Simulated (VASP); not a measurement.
Here is a VASP 6.6.1 calculation.

INCAR

```
SYSTEM = TiCoH3
PREC = Accurate ; ENCUT = 600
EDIFF = 1E-7 ; ISMEAR = 0
SIGMA = 0.1 ; LREAL = .False.
LASPH = .True. ; NELM = 120
ALGO = Normal ; ISIF = 3
LWAVE = .False. ; LCHARG = .False.
GGA = PE ; IBRION = 2
NSW = 90 ; EDIFFG = -0.025
GGA_COMPAT = .False. ; NELMIN = 4
```

Contents of KPOINTS:

```
regular mesh
0
Gamma
  10 10 10
  0 0 0
```

File POSCAR:

```
TiCoH3
1.0
    3.2392282914      0.0000000000      0.0000000000
    0.0000000000      3.2392282914      0.0000000000
    0.0000000000      0.0000000000      3.2392282914
Ti Co H
1 1 3
Direct
    1.0000000000      0.0000000000      0.0000000000
    0.5000000000      0.5000000000      0.5000000000
    0.0000000000      0.5000000000      0.5000000000
    0.5000000000      0.0000000000      0.5000000000
    0.5000000000      0.5000000000      0.0000000000
```

Potentials or basis: VASP PAW PBE potentials, release 64 (Ti_sv, Co, H).

Run with:

```sh
$ cat potpaw_PBE.64/Ti_sv/POTCAR potpaw_PBE.64/Co/POTCAR potpaw_PBE.64/H/POTCAR > POTCAR
$ mpirun -np 1 vasp_std > vasp.out
```

(1) Predict the band gap on the k mesh.

## Answers

(1) zero (bands 12 and 13 overlap by 0.31 eV).

Caveat: the relaxation stopped at its first step, so nothing moved; the run has no spin polarisation.

Run time: the PBE cell relaxation behind this (5 atoms in its input) took 55 s on one MPI rank of Intel Xeon (Emerald Rapids). The host was shared, so the time is rough.
